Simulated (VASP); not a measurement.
A run of VASP 6.6.1 is set up as follows.

Contents of INCAR:

```
SYSTEM = Cs
PREC = Accurate ; ENCUT = 400
EDIFF = 1E-8 ; ISMEAR = -1
SIGMA = 0.03 ; LREAL = .False.
LASPH = .True. ; NELM = 120
ALGO = Normal ; ISIF = 2
LWAVE = .False. ; LCHARG = .False.
GGA = PE ; LEFG = .True.
NBANDS = 10 ; GGA_COMPAT = .False.
```

Contents of KPOINTS:

```
regular mesh
0
Gamma
  9 9 9
  0 0 0
```

Contents of POSCAR:

```
Cs
1.0
   -3.1284650614      3.1284650614      3.1284650614
    3.1284650614     -3.1284650614      3.1284650614
    3.1284650614      3.1284650614     -3.1284650614
Cs
1
Direct
    0.0000000000      0.0000000000      0.0000000000
```

Potentials or basis: VASP PAW PBE potentials, release 64 (Cs_sv).

The run is started by

```console
$ cat potpaw_PBE.64/Cs_sv/POTCAR > POTCAR
$ mpirun -np 1 vasp_std > vasp.out
```

Task: What does it give for the band gap on the k mesh?

Result: Zero (an odd number of electrons rules out a gap without spin polarisation).

Task: What does it give for the pressure?

Result: -0.1 GPa.

Caveat: spin-orbit coupling is left out, which moves the levels of the heavy elements.

Cost: the VASP run behind this needed 36 s (wall time) on one MPI rank of Intel Xeon 8481C. The host was shared with other jobs.
